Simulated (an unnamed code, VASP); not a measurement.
## Cr in VASP and in the unnamed code

Contents of INCAR:

```
PREC = Accurate ; ENCUT = 520
EDIFF = 1E-7 ; ISMEAR = -1
SIGMA = 0.1 ; LREAL = False
LASPH = True ; NELM = 100
ALGO = Normal ; ISIF = 2
LWAVE = False ; LCHARG = False
GGA = CA ; NBANDS = 25
```

The input KPOINTS:

```
regular mesh
0
Gamma
  10 10 16
```

File POSCAR:

```
Cr
1.0
    4.2061349001      0.0000000000      0.0000000000
   -2.1030674501      3.6426196753      0.0000000000
    0.0000000000      0.0000000000      2.2593862048
Cr
3
Direct
    1.0000000000      0.0000000000      0.0000000000
    0.3333333333      0.6666666667      0.5000000000
    0.6666666667      0.3333333333      0.5000000000
```

Input for the unnamed code:

```yaml
crystal:
  lattice:
    - [4.2061349001, 0.0, 0.0]
    - [-2.1030674501, 3.6426196753, 0.0]
    - [0.0, 0.0, 2.2593862048]
  atoms:
    - { symbol: Cr, position: [1.0, 0.0, 0.0] }
    - { symbol: Cr, position: [0.3333333333, 0.6666666667, 0.5] }
    - { symbol: Cr, position: [0.6666666667, 0.3333333333, 0.5] }
hamiltonian:
  xc: lda
  pseudopotentials:
    kind: paw
    paw:
      Cr: "pseudopotentials/Cr.paw"
basis:
  ecutwfc: 420
  fft_grid_basis: typed
kpoints:
  mp_grid: { grid: [10, 10, 16], shift: [0, 0, 0] }
magnetization:
  spin_polarized: false
scf:
  occupations: { method: fermi_dirac, width: 0.1 }
  lower_state_search: "off"
output:
  stress: true
```

Alike in both runs: task single point; functional LDA; k mesh 10 × 10 × 16; occupations fermi-dirac, width 0.1 eV; no spin polarisation.

```csv
,VASP,unnamed code
version,VASP 6.6.1,unnamed code
potentials or method,"VASP PAW LDA potentials, release 64 (Cr_pv), cutoff 520 eV","plane waves (420 eV) with PAW, scalar-relativistic"
valence electrons in the cell,36,42
```

The unnamed code gave:

| Quantity | Value |
| --- | --- |
| pressure (GPa) | -9.9 |
| traceless stress, the component that is largest in VASP (GPa) | 0.00 |

Task: Estimate VASP's values.

Result: Pressure (GPa): -9.8; traceless stress, the component that is largest in VASP (GPa): 0.06.

LDA's correlation is that of Perdew and Zunger in VASP and of Perdew and Wang (1992) in the unnamed code. VASP's potentials hold 36 valence electrons a cell and the unnamed code's 42, so a difference there can come from the potentials and not from the codes.

Time and hardware:

|  | VASP | unnamed code |
| --- | --- | --- |
| wall time | not given | 2.4 s |
| run on | 1 core | 2 threads |
| processor | AMD EPYC 7R43 (Zen 3) | Arm Neoverse V2 |
| launch command | `mpirun -np 1 vasp_std > vasp.out` | not recorded |

Each run was timed once on a host shared with other jobs, which can slow it. A run may also have computed things that aren't shown. The unnamed code was a development build.
